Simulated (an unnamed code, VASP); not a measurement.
**Two plane-wave programs on Si**

Contents of INCAR:

```
SYSTEM = Si
  ALGO = Normal
  EDIFF = 1E-6
  EDIFFG = -0.04
  ENCUT = 600
  GGA = PE
  IBRION = 2
  ISIF = 3
  ISMEAR = 0
  LASPH = .TRUE.
  LCHARG = .FALSE.
  LREAL = .FALSE.
  LWAVE = .FALSE.
  NELM = 100
  NSW = 90
  PREC = Accurate
  SIGMA = 0.1
```

KPOINTS

```
k-points
0
G
  6 6 2
  0 0 0
```

File POSCAR:

```
Si
1.0
    2.8742337336     -1.8996486220      0.0000000000
    2.8742337336      1.8996486220      0.0000000000
    0.0000000000      0.0000000000      7.7491401556
Si
4
Direct
    0.8500000000      0.1500000000      0.1170000000
    0.6500000000      0.3500000000      0.6170000000
    0.1500000000      0.8500000000      0.8830000000
    0.3500000000      0.6500000000      0.3830000000
```

Input for the unnamed code:

```yaml
crystal:
  lattice:
    - [2.8742337336, -1.899648622, 0.0]
    - [2.8742337336, 1.899648622, 0.0]
    - [0.0, 0.0, 7.7491401556]
  atoms:
    - { symbol: Si, position: [0.85, 0.15, 0.117] }
    - { symbol: Si, position: [0.65, 0.35, 0.617] }
    - { symbol: Si, position: [0.15, 0.85, 0.883] }
    - { symbol: Si, position: [0.35, 0.65, 0.383] }
basis:
  ecutwfc: 420
kpoints:
  mp_grid: { grid: [6, 6, 2] }
hamiltonian:
  xc: pbe
scf:
  occupations: { method: gaussian, width: 0.1 }
  lower_state_search: "off"
output:
  forces: true
  stress: true
  eigenvalues: true
relax:
  adjacent_minimum: "off"
  f_tol: 0.04
  max_steps: 70
  cell: { stress_tol: 0.4 }
```

Alike in both runs: task relaxation of cell and atoms; functional PBE; k mesh 6 × 6 × 2; occupations gaussian, width 0.1 eV; no spin polarisation.

|  | VASP | unnamed code |
| --- | --- | --- |
| version | VASP 6.6.1 | unnamed code |
| potentials or method | VASP PAW PBE potentials, release 64 (Si), cutoff 600 eV | scalar-relativistic, plane waves, PAW |
| valence electrons in the cell | 16 | 16 |

|  | VASP | unnamed code | unnamed code less VASP |
| --- | --- | --- | --- |
| gap on the k mesh at the Fermi level, each at its own relaxed structure (eV) | none | none | - |
| relaxed volume (Å³/atom) | 14.76 | 14.74 | -0.020 |
| relaxed length of the cell vector where the two differ most in proportion (Å) | 7.301 | 7.322 | +0.0217 |

A gap of «none» marks a metal or a gap that the smearing closes.

The k mesh is coarse, so the values compare programs but aren't converged. Noted on VASP's run: the volume moved by over 15 %; too few bands were computed for a metal, which touches its energy and stress.
